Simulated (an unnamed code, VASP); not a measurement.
## Ag: VASP beside the unnamed code

```
Ag
1.0
     0.00000    1.99202    1.94094
     1.99202    0.00000    1.94094
     1.99202    1.99202    0.00000
Ag
1
Direct
  0.00000 0.00000 0.00000
```

Change from the starting cell: strain -0.025 along x and y, -0.050 along z, atoms carried along.

Alike in both runs: task single point; functional PBE; k mesh 20 × 20 × 20; occupations gaussian, width 0.15 eV; no spin polarisation.

```csv
,VASP,unnamed code
version,VASP 6.6.1,unnamed code
potentials or method,"VASP PAW PBE potentials, release 64 (Ag)","scalar-relativistic, plane waves, PAW"
plane-wave cutoff (eV),520,420
valence electrons in the cell,11,19
```

```csv
,VASP,unnamed code,unnamed code less VASP
gap on the k mesh at the Fermi level (eV),none,none,-
pressure (GPa),20.2,20.5,+0.30
"traceless stress, the component that is largest in VASP (GPa)",0.87,0.88,+0.007
```

A gap of «none» marks a metal or a gap that the smearing closes. With one functional, cell and mesh, what is left measures potentials, basis and numerics. VASP's potentials hold 11 valence electrons a cell and the unnamed code's 19, so a difference there can come from the potentials and not from the codes.

Cost of the runs:

- unnamed code: 7.4 s of wall time on 1 thread of an Arm Neoverse V1, started by `dft run input.yaml --threads 1 --pin off --max-ram 2560MiB --backend cpu --events-out ev --progress --plain --runs-dir out`.

Each run was timed once on a shared host, so it is rough. A time includes anything else that the run computed. The unnamed code was a development build.
